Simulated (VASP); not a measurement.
# VCo (Pm-3m) in VASP: a series of runs, part 2 of 2

VASP 6.6.1. Earlier steps stand in the parts before.

## 3. Single point, LDA, collinear spin, ferromagnetic start

File INCAR:

```
PREC     = Accurate       # precision mode
ENCUT    = 600            # plane-wave cutoff, eV
EDIFF    = 1E-6           # SCF threshold, eV
ISMEAR   = -1             # smearing method
SIGMA    = 0.1            # smearing width, eV
LREAL    = F              # projectors in reciprocal space
LASPH    = T              # aspherical terms in the spheres
NELM     = 200            # most SCF steps
ALGO     = Normal         # electronic algorithm
ISIF     = 2              # what is computed and relaxed
LWAVE    = F              # write WAVECAR
LCHARG   = F              # write CHGCAR
ISPIN    = 2              # spin polarisation
MAGMOM   = 1.5 2.5        # initial moments
LORBIT   = 11             # projections on sites
LMAXMIX  = 4              # l up to which the mixer works
NBANDS   = 22             # bands
GGA_COMPAT= F
```

File KPOINTS:

```
regular mesh
0
Gamma
  11 11 11
```

File POSCAR:

```
VCo
1.0
    2.8904280000      0.0000000000      0.0000000000
    0.0000000000      2.8904280000      0.0000000000
    0.0000000000      0.0000000000      2.8904280000
V Co
1 1
Direct
    0.0000000000      0.0000000000      0.0000000000
    0.5000000000      0.5000000000      0.5000000000
```

Potentials or basis: VASP PAW LDA potentials, release 64 (V_sv, Co).

Run with:

```
$ cat potpaw_LDA.64/V_sv/POTCAR potpaw_LDA.64/Co/POTCAR > POTCAR
$ mpirun -np 1 vasp_std > vasp.out
```

OUTCAR:

```text
PREC = Accurate
   ENCUT = 600
   EDIFF = 1E-6
   ISMEAR = -1
   LREAL = F
   LASPH = T
   NELM = 200
   ISIF = 2
   ISPIN = 2
   LORBIT = 11

 ion  position               nearest neighbor table
   1  0.000  0.000  0.000-   2 2.50   2 2.50   2 2.50   2 2.50   2 2.50   2 2.50   2 2.50   2 2.50

   2  0.500  0.500  0.500-   1 2.50   1 2.50   1 2.50   1 2.50   1 2.50   1 2.50   1 2.50   1 2.50

  LATTYP: Found a simple cubic cell.
 ALAT       =     2.8904280000

  Lattice vectors:

 A1 = (   2.8904280000,   0.0000000000,   0.0000000000)
 A2 = (   0.0000000000,   2.8904280000,   0.0000000000)
 A3 = (   0.0000000000,   0.0000000000,   2.8904280000)

Analysis of symmetry for initial positions (statically):
=====================================================================
 Subroutine PRICEL returns:
 Original cell was already a primitive cell.

 Routine SETGRP: Setting up the symmetry group for a
 simple cubic supercell.

[... 797 lines left out ...]
      3     -27.3596      1.00000
      4     -27.3596      1.00000
      5       2.2340      1.00000
      6       6.3491      1.00000
[... 589 lines left out ...]
     21      29.2883      0.00000
     22      29.8660      0.00000

 [... further k-points ...]

------------------------ aborting loop because EDIFF is reached ----------------------------------------

  FORCE on cell =-STRESS in cart. coord.  units (eV):
  Direction    XX          YY          ZZ          XY          YZ          ZX
  --------------------------------------------------------------------------------------
  -------------------------------------------------------------------------------------
  Total       -2.2999722     -2.2999722     -2.2999722      0.0000000     -0.0000000      0.0000000
  in kB     -152.5972498   -152.5972498   -152.5972498      0.0000000     -0.0000000      0.0000000
  external PRESSURE =    -152.5972498 kB  Pullay stress =       0.0000000 kB

 VOLUME and BASIS-vectors are now :
 -----------------------------------------------------------------------------
  energy-cutoff  :      600.00
  volume of cell :       24.15
      direct lattice vectors                 reciprocal lattice vectors
     2.890428000  0.000000000  0.000000000     0.345969524  0.000000000  0.000000000
     0.000000000  2.890428000  0.000000000     0.000000000  0.345969524  0.000000000
     0.000000000  0.000000000  2.890428000     0.000000000  0.000000000  0.345969524

 POSITION                                       TOTAL-FORCE (eV/Angst)
 -----------------------------------------------------------------------------------
      0.00000      0.00000      0.00000         0.000000      0.000000      0.000000
      1.44521      1.44521      1.44521         0.000000      0.000000      0.000000
 -----------------------------------------------------------------------------------
    total drift:                                0.000000      0.000000     -0.000000

  FREE ENERGIE OF THE ION-ELECTRON SYSTEM (eV)
  ---------------------------------------------------
  free  energy   TOTEN  =       -18.1747225162 eV

  energy  without entropy=      -18.0605823180  energy(sigma->0) =      -18.11765242

 total charge

# of ion       s       p       d       tot
------------------------------------------
    1        2.324   6.242   3.014  11.580
    2        0.534   0.514   7.329   8.378
--------------------------------------------------
tot          2.859   6.756  10.343  19.957

 magnetization (x)

# of ion       s       p       d       tot
------------------------------------------
    1        0.000  -0.002   0.504   0.502
    2        0.017   0.015   0.882   0.914
--------------------------------------------------
tot          0.017   0.013   1.386   1.416
```

Wall time 44 s (1 thread of Intel Xeon (Emerald Rapids), shared host); peak memory 0.18 GiB.

What came out:

- Free energy: -18.1747 eV
- Pressure: -15.3 GPa
- Net moment: 1.45 μB per cell
- Site moments: V +0.50; Co +0.91 μB
- Valence electrons inside the program's atomic spheres: V 11.58; Co 8.38

Caveat: the cell stands under tension.

## 4. Single point, LDA, collinear spin, ferromagnetic start

File INCAR:

```
SYSTEM = VCo
ALGO     = Normal         ! electronic algorithm
EDIFF    = 1E-6           ! SCF threshold, eV
ENCUT    = 600            ! plane-wave cutoff, eV
GGA      = CA             ! functional
GGA_COMPAT= .FALSE.      
ISIF     = 2              ! what is computed and relaxed
ISMEAR   = -1             ! smearing method
ISPIN    = 2              ! spin polarisation
LASPH    = .TRUE.         ! aspherical terms in the spheres
LCHARG   = .FALSE.        ! write CHGCAR
LMAXMIX  = 4              ! l up to which the mixer works
LORBIT   = 11             ! projections on sites
LREAL    = .FALSE.        ! projectors in reciprocal space
LWAVE    = .FALSE.        ! write WAVECAR
MAGMOM   = 1.5 2.5        ! initial moments
NBANDS   = 22             ! bands
NELM     = 200            ! most SCF steps
PREC     = Accurate       ! precision mode
SIGMA    = 0.1            ! smearing width, eV
```

File KPOINTS:

```
k-points
0
G
  11 11 11
  0 0 0
```

POSCAR is that of step 3.

Run with:

```
$ cat potpaw_LDA.64/V_sv/POTCAR potpaw_LDA.64/Co/POTCAR > POTCAR
$ mpirun -np 1 vasp_std > vasp.out
```

It took 44 s on 1 thread of Intel Xeon (Emerald Rapids), shared host; peak memory 0.17 GiB.

Results (log left out):

```
Free energy                                           : -18.1747 eV
Pressure                                              : -15.3 GPa
Net moment                                            : 1.45 μB per cell
Site moments                                          : V +0.50; Co +0.91 μB
Valence electrons inside the program's atomic spheres : V 11.58; Co 8.38
```

Levels at points of the mesh, in eV from the Fermi level:
Spin up:
| k point | band 9 | band 10 | band 11 | band 12 | band 13 | band 14 | band 15 | band 16 |
| --- | --- | --- | --- | --- | --- | --- | --- | --- |
| (0.00, 0.00, 0.00) | -2.02 | -2.02 | 0.01 | 0.01 | 1.79 | 1.79 | 1.79 | 9.43 |
Spin down:
```
           k point  band 7  band 8  band 9  band 10  band 11  band 12  band 13  band 14
(0.00, 0.00, 0.00)   -3.90   -1.41   -1.41    -1.41     0.76     0.76     2.28     2.28
```

Caveat: the cell stands under tension.
